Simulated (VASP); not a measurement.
Input of a VASP 6.6.1 run:

File POSCAR:

```
KTaO3
1.0
    3.9356574700      0.0000000000      0.0000000000
    0.0000000000      3.9356574700      0.0000000000
    0.0000000000      0.0000000000      3.9356574700
K Ta O
1 1 3
Direct
    0.5000000000      0.5000000000      0.5000000000
    0.0000000000      0.0000000000      0.0000000000
    0.5000000000      0.0000000000      0.0000000000
    0.0000000000      0.5000000000      0.0000000000
    0.0000000000      0.0000000000      0.5000000000
```

INCAR.step1

```
SYSTEM = KTaO3
ALGO = Normal
EDIFF = 1E-4
ENCUT = 520
GGA = PE
ISMEAR = -1
LASPH = .True.
LCHARG = .False.
LREAL = .False.
LWAVE = .True.
NELM = 100
PREC = Accurate
SIGMA = 0.02
```

The input INCAR.step2:

```
SYSTEM = KTaO3
ALGO = Normal
EDIFF = 1E-7
EDIFFG = -0.01
ENCUT = 520
IBRION = 2
ISIF = 2
ISMEAR = -1
ISTART = 1
LASPH = .True.
LCHARG = .False.
LMIXTAU = .True.
LREAL = .False.
LWAVE = .False.
METAGGA = R2SCAN
NELM = 100
NSW = 50
PREC = Accurate
SIGMA = 0.02
```

The input KPOINTS:

```
k-points
0
Gamma
  8 8 8
  0 0 0
```

Potentials or basis: VASP PAW PBE potentials, release 64 (K_sv, Ta_pv, O).

The run is started by

```sh
$ cat potpaw_PBE.64/K_sv/POTCAR potpaw_PBE.64/Ta_pv/POTCAR potpaw_PBE.64/O/POTCAR > POTCAR
$ cp INCAR.step1 INCAR
$ mpirun -np 1 vasp_std > vasp.out
$ cp INCAR.step2 INCAR
$ mpirun -np 1 vasp_std > vasp.out
```

Predict the band gap on the k mesh.

2.70 eV (least direct gap 3.33 eV).

Final structure:
```xyz
5
Lattice="3.9357 0.0000 0.0000 0.0000 3.9357 0.0000 0.0000 0.0000 3.9357" Properties=species:S:1:pos:R:3 pbc="T T T"
K     1.9678    1.9678    1.9678
Ta    0.0000    0.0000    0.0000
O     1.9678    0.0000    0.0000
O     0.0000    1.9678    0.0000
O     0.0000    0.0000    1.9678
```

Caveat: the relaxation stopped at its first step, so nothing moved; spin-orbit coupling is left out, which moves the levels of the heavy elements. r2SCAN opens gaps a little over a GGA but as a rule still falls short of measured ones.

The r2SCAN relaxation behind this (5 atoms in its input) needed 2.2 min of wall time on one MPI rank of Intel Xeon 8481C. The host was shared with other jobs, which can slow a run.
